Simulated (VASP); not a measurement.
# CoO (P3m1) in VASP: a series of runs, part 2 of 2

VASP 6.6.1.

**3. Single point, PBE+U**

This run uses another cell than the first one, of 11.58 Å³/atom.

File INCAR:

```
PREC = Accurate ; ENCUT = 700
EDIFF = 1E-6 ; ISMEAR = 0
SIGMA = 0.02 ; LREAL = F
LASPH = T ; NELM = 200
ALGO = Normal ; ISIF = 2
LWAVE = F ; LCHARG = T
LMAXMIX = 4 ; LDAU = T
LDAUTYPE = 2 ; LDAUL = 2 -1
LDAUU = 3.32 0 ; LDAUJ = 0 0
LDAUPRINT = 1 ; GGA = PE
LELF = T ; LVHAR = T
NBANDS = 31 ; GGA_COMPAT = F
```

File KPOINTS:

```
Automatic mesh
0
Gamma
  12 12 8
```

File POSCAR:

```
CoO
1.0
    3.1976457435      0.0000000000      0.0000000000
   -1.5988228718      2.7692424462      0.0000000000
    0.0000000000      0.0000000000      5.2287097100
Co O
2 2
Direct
    0.0000000000      0.0000000000      0.0034741400
    0.3333333333      0.6666666667      0.5033624100
    0.0000000000      0.0000000000      0.3716088500
    0.3333333333      0.6666666667      0.8715556000
```

Potentials or basis: VASP PAW PBE potentials, release 64 (Co_sv, O).

Command:

```
$ cat potpaw_PBE.64/Co_sv/POTCAR potpaw_PBE.64/O/POTCAR > POTCAR
$ mpirun -np 1 vasp_std > vasp.out
```

OUTCAR:

```text
PREC = Accurate
   ENCUT = 700
   EDIFF = 1E-6
   ISMEAR = 0
   LREAL = F
   LASPH = T
   NELM = 200
   ISIF = 2
   GGA = PE

 ion  position               nearest neighbor table
   1  0.000  0.000  0.003-   3 1.92   4 1.97   4 1.97   4 1.97
   2  0.333  0.667  0.503-   4 1.93   3 1.97   3 1.97   3 1.97
   3  0.000  0.000  0.372-   1 1.92   2 1.97   2 1.97   2 1.97
   4  0.333  0.667  0.872-   2 1.93   1 1.97   1 1.97   1 1.97

  LATTYP: Found a hexagonal cell.
 ALAT       =     3.1976457435
 C/A-ratio  =     1.6351747909

  Lattice vectors:

 A1 = (   3.1976457435,   0.0000000000,   0.0000000000)
 A2 = (  -1.5988228718,   2.7692424462,   0.0000000000)
 A3 = (   0.0000000000,   0.0000000000,   5.2287097100)

Analysis of symmetry for initial positions (statically):
=====================================================================
 Subroutine PRICEL returns:
 Original cell was already a primitive cell.

 Routine SETGRP: Setting up the symmetry group for a
 hexagonal supercell.

 Subroutine GETGRP returns: Found  6 space group operations
 (whereof  6 operations were pure point group operations)
 out of a pool of 24 trial point group operations.

The static configuration has the point symmetry C_3v.

Analysis of symmetry for dynamics (positions and initial velocities):
=====================================================================
 Subroutine PRICEL returns:
 Original cell was already a primitive cell.
[... 212 lines left out ...]
  o =  0.5575  v =  0.0000  0.0000  0.0000  0.0000  0.0000 -0.4210 -0.5017  0.0000  0.3055  0.6912      0.0000  0.0000  0.0000  0.0000  0.0000  0.0000  0.0000  0.0000  0.0000  0.0000
  o =  0.5614  v =  0.0000  0.0000  0.0000  0.0000  0.0000  0.0000 -0.0000  1.0000 -0.0000  0.0000      0.0000  0.0000  0.0000  0.0000  0.0000  0.0000  0.0000  0.0000  0.0000  0.0000
  o =  0.5614  v =  0.0000 -0.0000  1.0000 -0.0000  0.0000  0.0000  0.0000  0.0000  0.0000  0.0000      0.0000  0.0000  0.0000  0.0000  0.0000  0.0000  0.0000  0.0000  0.0000  0.0000
  o =  0.8741  v =  0.0000  0.0000  0.0000  0.0000  0.0000 -0.5017 -0.4210 -0.0000 -0.6912 -0.3055      0.0000  0.0000  0.0000  0.0000  0.0000  0.0000  0.0000  0.0000  0.0000  0.0000
  o =  0.8741  v = -0.5017 -0.4210 -0.0000 -0.6912 -0.3055  0.0000  0.0000  0.0000  0.0000  0.0000      0.0000  0.0000  0.0000  0.0000  0.0000  0.0000  0.0000  0.0000  0.0000  0.0000
  o =  0.8741  v =  0.0000  0.0000  0.0000  0.0000  0.0000  0.3055 -0.6912  0.0000  0.4210 -0.5017      0.0000  0.0000  0.0000  0.0000  0.0000  0.0000  0.0000  0.0000  0.0000  0.0000
  o =  0.8741  v =  0.3055 -0.6912  0.0000  0.4210 -0.5017  0.0000  0.0000  0.0000  0.0000  0.0000      0.0000  0.0000  0.0000  0.0000  0.0000  0.0000  0.0000  0.0000  0.0000  0.0000

 number of electron      46.0000014 magnetization

 Free energy of the ion-electron system (eV)
  ---------------------------------------------------
  ext. energy  EPLUGINS =         0.00000000
  ---------------------------------------------------
  free energy    TOTEN  =       -19.29675712 eV

  energy without entropy =      -19.29496656  energy(sigma->0) =      -19.29586184

 E-fermi :   6.7247     XC(G=0): -11.3744

 val. band max:        6.7229133290   @ k =   0.2500   0.1667   0.3750
 cond. band min:       6.7292676498   @ k =  -0.1667   0.4167   0.2500
 fundamental gap:      0.0063543208
 Fermi energy:         6.7246979859

 k-point     1 :       0.0000    0.0000    0.0000
  band No.  band energies     occupation
      1     -87.8997      2.00000
      2     -87.8980      2.00000
      3     -51.2525      2.00000
      4     -51.2295      2.00000
      5     -51.2023      2.00000
      6     -51.2022      2.00000
[... 805 lines left out ...]
     30      18.0450      0.00000
     31      20.0913      0.00000

 [... further k-points ...]

------------------------ aborting loop because EDIFF is reached ----------------------------------------

  FORCE on cell =-STRESS in cart. coord.  units (eV):
  Direction    XX          YY          ZZ          XY          YZ          ZX
  --------------------------------------------------------------------------------------
  -------------------------------------------------------------------------------------
  Total       -5.1142602     -5.1142602     -2.9032543      0.0000000     -0.0000000      0.0000000
  in kB     -176.9732151   -176.9732151   -100.4638453      0.0000000     -0.0000000      0.0000000
  external PRESSURE =    -151.4700918 kB  Pullay stress =       0.0000000 kB

 VOLUME and BASIS-vectors are now :
 -----------------------------------------------------------------------------
  energy-cutoff  :      700.00
  volume of cell :       46.30
      direct lattice vectors                 reciprocal lattice vectors
     3.197645743  0.000000000  0.000000000     0.312730077  0.180554794  0.000000000
    -1.598822872  2.769242446  0.000000000     0.000000000  0.361109588  0.000000000
     0.000000000  0.000000000  5.228709710     0.000000000  0.000000000  0.191251773

 POSITION                                       TOTAL-FORCE (eV/Angst)
 -----------------------------------------------------------------------------------
      0.00000      0.00000      0.01817        -0.000000      0.000000     -0.036593
     -0.00000      1.84616      2.63194         0.000000      0.000000     -0.033623
      0.00000      0.00000      1.94303        -0.000000      0.000000      0.037638
     -0.00000      1.84616      4.55711        -0.000000     -0.000000      0.032579
 -----------------------------------------------------------------------------------
    total drift:                                0.000003     -0.000001      0.002329

  FREE ENERGIE OF THE ION-ELECTRON SYSTEM (eV)
  ---------------------------------------------------
  free  energy   TOTEN  =       -19.2967571168 eV

  energy  without entropy=      -19.2949665646  energy(sigma->0) =      -19.29586184
```

Wall time 3.2 min (1 thread of Intel Xeon Platinum 8488C (Sapphire Rapids), shared host); peak memory 0.35 GiB.

What came out:

```
Free energy            : -19.2968 eV
Pressure               : -15.1 GPa
Largest force          : 0.038 eV/Å
Band gap on the k mesh : zero (bands 23 and 24 overlap by 1.39 eV)
```

Forces on the atoms (eV/Å):
```
Co   0.000  0.000 -0.037
Co   0.000  0.000 -0.034
O    0.000  0.000  0.038
O    0.000  0.000  0.033
```

Stress tensor (GPa, compression positive):
```
-17.70   0.00   0.00
  0.00 -17.70   0.00
  0.00   0.00 -10.05
```

Eigenvalues of the final occupation matrices:
```
    site  spin  trace               eigenvalues
site 1 d     1   3.42  0.56 0.56 0.56 0.87 0.87
site 1 d     2   3.42  0.56 0.56 0.56 0.87 0.87
site 2 d     1   3.42  0.56 0.56 0.56 0.87 0.87
site 2 d     2   3.42  0.56 0.56 0.56 0.87 0.87
```

Caveat: the stress differs along the axes, from -18 to -10 GPa; the run has no spin polarisation; U without spin polarisation on a metal has little footing.

**4. Single point, PBE+U**

This run uses another cell than the first one, of 11.58 Å³/atom.

File INCAR:

```
SYSTEM = CoO
  ALGO = Normal
  EDIFF = 1E-6
  ENCUT = 600
  GGA = PE
  GGA_COMPAT = .False.
  ISIF = 2
  ISMEAR = 0
  LASPH = .True.
  LCHARG = .False.
  LDAU = .True.
  LDAUJ = 0 0
  LDAUL = 2 -1
  LDAUPRINT = 1
  LDAUTYPE = 2
  LDAUU = 3.32 0
  LMAXMIX = 4
  LREAL = .False.
  LWAVE = .False.
  NBANDS = 23
  NELM = 200
  PREC = Accurate
  SIGMA = 0.02
```

File KPOINTS:

```
k-points
0
Gamma
  12 12 8
  0 0 0
```

POSCAR is that of step 3.

Potentials or basis: VASP PAW PBE potentials, release 64 (Co, O).

Command:

```
$ cat potpaw_PBE.64/Co/POTCAR potpaw_PBE.64/O/POTCAR > POTCAR
$ mpirun -np 1 vasp_std > vasp.out
```

Wall time 4 min (1 thread of Oxide Virtual Turin-like, shared host); peak memory 0.25 GiB.

The run converged. Its results:

| Property | Result |
| --- | --- |
| Free energy | -19.8909 eV |
| Pressure | -16.6 GPa |
| Largest force | 0.041 eV/Å |
| Band gap on the k mesh | zero (bands 15 and 16 overlap by 1.42 eV) |

Forces on the atoms (eV/Å):
```
Co   0.000  0.000 -0.041
Co   0.000  0.000 -0.038
O    0.000  0.000  0.040
O    0.000  0.000  0.039
```

Stress tensor (GPa, compression positive):
```
-18.75   0.00   0.00
  0.00 -18.75   0.00
  0.00   0.00 -12.19
```

Levels at points of the mesh, in eV from the Fermi level:
| k point | band 12 | band 13 | band 14 | band 15 | band 16 | band 17 | band 18 | band 19 |
| --- | --- | --- | --- | --- | --- | --- | --- | --- |
| (0.00, 0.00, 0.00) | -1.68 | -0.98 | 0.41 | 0.41 | 0.50 | 1.31 | 1.41 | 1.41 |
| (0.50, 0.00, 0.00) | -1.70 | -1.08 | -0.87 | -0.54 | -0.38 | 0.33 | 0.63 | 6.11 |
| (0.00, 0.00, 0.50) | -1.95 | 0.10 | 0.10 | 0.90 | 0.90 | 0.90 | 0.90 | 3.03 |
| (0.50, 0.00, 0.50) | -1.62 | -1.08 | -1.08 | 0.11 | 0.11 | 0.14 | 0.14 | 5.96 |

Eigenvalues of the final occupation matrices:
| site | spin | trace | eigenvalues |
| --- | --- | --- | --- |
| site 1 d | 1 | 3.71 | 0.62 0.62 0.62 0.92 0.92 |
| site 1 d | 2 | 3.71 | 0.62 0.62 0.62 0.92 0.92 |
| site 2 d | 1 | 3.71 | 0.62 0.62 0.62 0.92 0.92 |
| site 2 d | 2 | 3.71 | 0.62 0.62 0.62 0.92 0.92 |

Caveat: the stress differs along the axes, from -19 to -12 GPa; the run has no spin polarisation; U without spin polarisation on a metal has little footing. Spin polarisation is off, so any magnetic state and its effect on volume and gap are missing.

**5. Single point, PBE+U**

This run uses another cell than the first one, of 12.04 Å³/atom.

File INCAR:

```
SYSTEM = CoO
PREC = Accurate
ENCUT = 600
EDIFF = 1E-6
ISMEAR = 0
SIGMA = 0.02
LREAL = .FALSE.
LASPH = .TRUE.
NELM = 200
ALGO = Normal
ISIF = 2
LWAVE = .FALSE.
LCHARG = .FALSE.
LMAXMIX = 4
LDAU = .TRUE.
LDAUTYPE = 2
LDAUL = 2 -1
LDAUU = 3.32 0
LDAUJ = 0 0
LDAUPRINT = 1
GGA = PE
NBANDS = 23
GGA_COMPAT = .FALSE.
```

File KPOINTS:

```
Automatic mesh
0
G
  12 12 8
  0 0 0
```

File POSCAR:

```
CoO
1.0
    3.2397248551      0.0000000000      0.0000000000
   -1.6198624276      2.8056840258      0.0000000000
    0.0000000000      0.0000000000      5.2975164125
Co O
2 2
Direct
    0.0000000000      0.0000000000      0.0034741400
    0.3333333333      0.6666666667      0.5033624100
    0.0000000000      0.0000000000      0.3716088500
    0.3333333333      0.6666666667      0.8715556000
```

Command:

```
$ cat potpaw_PBE.64/Co/POTCAR potpaw_PBE.64/O/POTCAR > POTCAR
$ mpirun -np 1 vasp_std > vasp.out
```

It took 5.4 min on 1 thread of Oxide Virtual Turin-like, shared host; peak memory 0.26 GiB.

The run converged. Its results:

- Free energy: -19.6825 eV
- Pressure: -20.0 GPa
- Largest force: 0.034 eV/Å
- Band gap on the k mesh: zero (bands 15 and 16 overlap by 1.34 eV)

Forces in eV/Å, atoms in the order of the input:
```
Co   0.000  0.000 -0.028
Co   0.000  0.000 -0.023
O    0.000  0.000  0.017
O    0.000  0.000  0.034
```

Stress tensor (GPa, compression positive):
```
-21.65   0.00   0.00
  0.00 -21.65   0.00
  0.00   0.00 -16.82
```

Levels at points of the mesh, in eV from the Fermi level:
| k point | band 11 | band 12 | band 13 | band 14 | band 15 | band 16 | band 17 | band 18 | band 19 | band 20 |
| --- | --- | --- | --- | --- | --- | --- | --- | --- | --- | --- |
| (0.00, 0.00, 0.00) | -1.65 | -1.65 | -0.91 | 0.39 | 0.39 | 0.46 | 1.26 | 1.33 | 1.33 | 5.75 |
| (0.50, 0.00, 0.00) | -1.69 | -1.67 | -1.01 | -0.81 | -0.52 | -0.35 | 0.31 | 0.60 | 5.93 | 6.27 |
| (0.00, 0.00, 0.50) | -1.89 | -1.89 | 0.10 | 0.10 | 0.86 | 0.86 | 0.86 | 0.86 | 2.93 | 2.93 |
| (0.50, 0.00, 0.50) | -1.59 | -1.59 | -1.01 | -1.01 | 0.12 | 0.12 | 0.14 | 0.14 | 5.85 | 5.85 |

Eigenvalues of the final occupation matrices:
```
    site  spin  trace               eigenvalues
site 1 d     1   3.70  0.61 0.62 0.62 0.93 0.93
site 1 d     2   3.70  0.61 0.62 0.62 0.93 0.93
site 2 d     1   3.70  0.61 0.62 0.62 0.92 0.92
site 2 d     2   3.70  0.61 0.62 0.62 0.92 0.92
```

Caveat: the cell stands under tension; the run has no spin polarisation; U without spin polarisation on a metal has little footing. Spin polarisation is off, so any magnetic state and its effect on volume and gap are missing.

**6. Single point, PBE+U**

This run uses another cell than the first one, of 12.73 Å³/atom.

File INCAR:

```
SYSTEM = CoO
  PREC = Accurate
  ENCUT = 600
  EDIFF = 1E-6
  ISMEAR = 0
  SIGMA = 0.02
  LREAL = .FALSE.
  LASPH = .TRUE.
  NELM = 200
  ALGO = Normal
  ISIF = 2
  LWAVE = .FALSE.
  LCHARG = .FALSE.
  LMAXMIX = 4
  LDAU = .TRUE.
  LDAUTYPE = 2
  LDAUL = 2 -1
  LDAUU = 3.32 0
  LDAUJ = 0 0
  LDAUPRINT = 1
  GGA = PE
  NBANDS = 23
  GGA_COMPAT = .FALSE.
```

File KPOINTS:

```
regular mesh
0
G
  12 12 8
  0 0 0
```

File POSCAR:

```
CoO
1.0
    3.3008661173      0.0000000000      0.0000000000
   -1.6504330587      2.8586339121      0.0000000000
    0.0000000000      0.0000000000      5.3974930631
Co O
2 2
Direct
    0.0000000000      0.0000000000      0.0034741400
    0.3333333333      0.6666666667      0.5033624100
    0.0000000000      0.0000000000      0.3716088500
    0.3333333333      0.6666666667      0.8715556000
```

Potentials or basis: VASP PAW PBE potentials, release 64 (Co, O).

Command:

```
$ cat potpaw_PBE.64/Co/POTCAR potpaw_PBE.64/O/POTCAR > POTCAR
$ mpirun -np 1 vasp_std > vasp.out
```

It took 5 min on 1 thread of Oxide Virtual Turin-like, shared host; peak memory 0.27 GiB.

The run converged. Its results:

```
Free energy            : -19.3069 eV
Pressure               : -23.7 GPa
Largest force          : 0.011 eV/Å
Band gap on the k mesh : zero (bands 15 and 16 overlap by 1.24 eV)
```

Forces in eV/Å, atoms in the order of the input:
```
Co   0.000  0.000 -0.011
Co   0.000  0.000 -0.008
O    0.000  0.000  0.008
O    0.000  0.000  0.011
```

Stress tensor (GPa, compression positive):
```
-24.48   0.00   0.00
  0.00 -24.48   0.00
  0.00   0.00 -22.02
```

Levels at points of the mesh, in eV from the Fermi level:
```tsv
k point	band 11	band 12	band 13	band 14	band 15	band 16	band 17	band 18	band 19	band 20
(0.00, 0.00, 0.00)	-1.61	-1.61	-0.80	0.37	0.37	0.41	1.20	1.23	1.23	5.53
(0.50, 0.00, 0.00)	-1.62	-1.60	-0.92	-0.74	-0.47	-0.31	0.29	0.55	5.68	6.12
(0.00, 0.00, 0.50)	-1.83	-1.83	0.11	0.11	0.80	0.80	0.80	0.80	2.81	2.81
(0.50, 0.00, 0.50)	-1.54	-1.54	-0.92	-0.92	0.13	0.13	0.15	0.15	5.70	5.70
```

Eigenvalues of the final occupation matrices:
```
    site  spin  trace               eigenvalues
site 1 d     1   3.68  0.59 0.62 0.62 0.93 0.93
site 1 d     2   3.68  0.59 0.62 0.62 0.93 0.93
site 2 d     1   3.68  0.59 0.62 0.62 0.93 0.93
site 2 d     2   3.68  0.59 0.62 0.62 0.93 0.93
```

Caveat: the cell stands under tension; the run has no spin polarisation; U without spin polarisation on a metal has little footing. Spin polarisation is off, so any magnetic state and its effect on volume and gap are missing.

**7. Single point, PBE+U**

This run uses another cell than the first one, of 13.66 Å³/atom.

File INCAR:

```
PREC = Accurate
ENCUT = 600
EDIFF = 1E-6
ISMEAR = 0
SIGMA = 0.02
LREAL = False
LASPH = True
NELM = 200
ALGO = Normal
ISIF = 2
LWAVE = False
LCHARG = True
LMAXMIX = 4
LDAU = True
LDAUTYPE = 2
LDAUL = 2 -1
LDAUU = 3.32 0
LDAUJ = 0 0
LDAUPRINT = 1
GGA = PE
LELF = True
LVHAR = True
NBANDS = 23
GGA_COMPAT = False
```

File KPOINTS:

```
regular mesh
0
Gamma
  12 12 8
```

File POSCAR:

```
CoO
1.0
    3.3790219827      0.0000000000      0.0000000000
   -1.6895109914      2.9263188769      0.0000000000
    0.0000000000      0.0000000000      5.5252915639
Co O
2 2
Direct
    0.0000000000      0.0000000000      0.0034741400
    0.3333333333      0.6666666667      0.5033624100
    0.0000000000      0.0000000000      0.3716088500
    0.3333333333      0.6666666667      0.8715556000
```

Command:

```
$ cat potpaw_PBE.64/Co/POTCAR potpaw_PBE.64/O/POTCAR > POTCAR
$ mpirun -np 1 vasp_std > vasp.out
```

Run time: 9.4 min. Hardware: 1 thread of Oxide Virtual Turin-like, shared host; peak memory 0.28 GiB.

The run converged. Its results:

| Property | Result |
| --- | --- |
| Free energy | -18.7306 eV |
| Pressure | -26.5 GPa |
| Largest force | 0.009 eV/Å |
| Band gap on the k mesh | zero (bands 15 and 16 overlap by 1.09 eV) |

Forces in eV/Å, atoms in the order of the input:
```
Co   0.000  0.000 -0.009
Co   0.000  0.000 -0.007
O    0.000  0.000  0.006
O    0.000  0.000  0.009
```

Stress tensor (GPa, compression positive):
```
-25.98   0.00   0.00
  0.00 -25.98   0.00
  0.00   0.00 -27.51
```

Levels at points of the mesh, in eV from the Fermi level:
```
           k point  band 13  band 14  band 15  band 16  band 17  band 18
(0.00, 0.00, 0.00)    -0.62     0.34     0.34     0.36     1.08     1.08
(0.50, 0.00, 0.00)    -0.83    -0.69    -0.35    -0.31     0.30     0.45
(0.00, 0.00, 0.50)     0.18     0.18     0.70     0.70     0.70     0.70
(0.50, 0.00, 0.50)    -0.83    -0.83     0.07     0.07     0.22     0.22
```

Eigenvalues of the final occupation matrices:
```tsv
site	spin	trace	eigenvalues
site 1 d	1	3.66	0.53 0.64 0.64 0.93 0.93
site 1 d	2	3.66	0.53 0.64 0.64 0.93 0.93
site 2 d	1	3.66	0.53 0.64 0.64 0.93 0.93
site 2 d	2	3.66	0.53 0.64 0.64 0.93 0.93
```

Caveat: the cell stands under tension; the run has no spin polarisation; U without spin polarisation on a metal has little footing.

**8. Overview**

| potentials or basis | cell | cutoff (eV) | gap on the mesh (eV) | pressure (GPa) | largest force (eV/Å) |
| --- | --- | --- | --- | --- | --- |
| VASP PAW PBE potentials, release 64 (Co_sv, O) | a = 3.110, b = 3.110, c = 5.085 Å, angles 90.0, 90.0, 120.0°, 4 atoms | 700 | none | -4.1 | 0.08 |
| VASP PAW PBE potentials, release 64 (Co_sv, O) | a = 3.198, b = 3.198, c = 5.229 Å, angles 90.0, 90.0, 120.0°, 4 atoms | 700 | none | -15.1 | 0.04 |
| VASP PAW PBE potentials, release 64 (Co, O) | a = 3.198, b = 3.198, c = 5.229 Å, angles 90.0, 90.0, 120.0°, 4 atoms | 600 | none | -16.6 | 0.04 |
| VASP PAW PBE potentials, release 64 (Co, O) | a = 3.240, b = 3.240, c = 5.298 Å, angles 90.0, 90.0, 120.0°, 4 atoms | 600 | none | -20.0 | 0.03 |
| VASP PAW PBE potentials, release 64 (Co, O) | a = 3.301, b = 3.301, c = 5.397 Å, angles 90.0, 90.0, 120.0°, 4 atoms | 600 | none | -23.7 | 0.01 |
| VASP PAW PBE potentials, release 64 (Co, O) | a = 3.379, b = 3.379, c = 5.525 Å, angles 90.0, 90.0, 120.0°, 4 atoms | 600 | none | -26.5 | 0.01 |

Alike in all rows: task single point; level PBE+U; no spin polarisation; Co d U = 3.32 eV; k mesh 12 × 12 × 8; smearing gaussian 0.02 eV.

Caveats: the run has no spin polarisation; U without spin polarisation on a metal has little footing; the cell stands under tension (at least some runs); the stress differs along the axes, from -8 to 4 GPa (at least some runs); the stress differs along the axes, from -18 to -10 GPa (at least some runs); the stress differs along the axes, from -19 to -12 GPa (at least some runs).

Total energies depend on the potentials used, so only differences within one code and one set of settings carry meaning.
